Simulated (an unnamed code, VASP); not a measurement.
# In3Sb: VASP beside the unnamed code

```
In Sb
1.0
    -2.30680    3.08624    3.99383
     2.30680   -3.08624    3.99383
     2.30680    3.08624   -3.99383
In Sb
3 1
Direct
  0.68871 0.18871 0.50000
  0.31129 0.81129 0.50000
  0.00000 0.00000 0.00000
  0.50000 0.50000 0.00000
```

Alike in both runs: task single point; functional PBE; k mesh 6 × 6 × 6; occupations gaussian, width 0.1 eV; no spin polarisation.

|  | VASP | unnamed code |
| --- | --- | --- |
| version | VASP 6.6.1 | unnamed code |
| potentials or method | VASP PAW PBE potentials, release 64 (In_d, Sb), cutoff 520 eV | scalar-relativistic, plane waves, PAW |
| valence electrons in the cell | 44 | 54 |

```csv
,VASP,unnamed code,unnamed code less VASP
gap on the k mesh at the Fermi level (eV),none,none,-
pressure (GPa),7.1,7.1,-0.01
"traceless stress, the component that is largest in VASP (GPa)",-6.72,-6.68,+0.037
rms of the force components (eV/Å),0.981,0.980,-0.0018
```

Atom by atom the forces differ by 0.002 eV/Å (rms over components). A gap of «none» marks a metal or a gap that the smearing closes. With one functional, cell and mesh, what is left measures potentials, basis and numerics. VASP's potentials hold 44 valence electrons a cell and the unnamed code's 54, so a difference there can come from the potentials and not from the codes.

Spin-orbit coupling is off throughout.

Time and hardware:

|  | VASP | unnamed code |
| --- | --- | --- |
| wall time | not given | 9.9 s |
| run on | 1 core | 1 thread |
| processor | AMD EPYC 9R45 (Zen 5) | Arm Neoverse V1 |
| launch command | `mpirun -np 1 vasp_std > vasp.out` | `dft run input.yaml --threads 1 --pin off --max-ram 2560MiB --backend cpu --events-out ev --progress --plain --runs-dir out` |

Each run was timed once on a host shared with other jobs, which can slow it. A run may also have computed things that aren't shown. The unnamed code was a development build.
